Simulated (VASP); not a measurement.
# ZnCdO2: single point with LDA

Crystal: ZnCdO2.

```
Cd Zn O
1.0
     3.32214    0.00000    0.00000
    -1.66107    2.87706    0.00000
     0.00000    0.00000   11.11346
Cd Zn O
2 2 4
Direct
  0.33333 0.66667 0.99341
  0.66667 0.33333 0.26905
  0.33333 0.66667 0.51450
  0.66667 0.33333 0.73885
  0.33333 0.66667 0.18556
  0.33333 0.66667 0.68814
  0.66667 0.33333 0.46377
  0.66667 0.33333 0.91073
```

```
Program                 : VASP 6.6.1
Task                    : single point
Functional              : LDA
Potentials or basis     : VASP PAW LDA potentials, release 64 (Cd, Zn, O)
Cutoff                  : 520 eV
k mesh                  : 12 × 12 × 4
Occupations             : gaussian, width 0.1 eV
Spin                    : no spin polarisation
Dipole correction       : no
k mesh for the DOS      : 18 × 18 × 6
Occupations for the DOS : tetrahedron
Further INCAR settings  : ALGO = Normal; EDIFF = 1e-06
```

```yaml
Valence_electrons_inside_the_program's_atomic_spheres: Cd 10.39; Zn 10.86; O 4.95, 4.97, 4.94 (each value once)
```

Levels at points of the mesh, in eV from the Fermi level:
```tsv
k point	band 33	band 34	band 35	band 36	band 37	band 38	band 39	band 40
(0.00, 0.00, 0.00)	-0.57	-0.34	-0.17	0.00	0.00	2.43	2.71	4.55
(0.50, 0.00, 0.00)	-1.60	-1.44	-1.33	-0.65	4.32	4.67	5.32	6.16
(0.00, 0.00, 0.50)	-0.43	-0.43	-0.02	-0.02	0.79	1.38	3.85	3.95
(0.50, 0.00, 0.50)	-1.50	-1.25	-1.23	-0.70	4.22	4.67	5.47	6.05
```

It took 23 min on 1 thread of Oxide Virtual Turin-like Processor (shared host), peak memory 0.74 GiB.
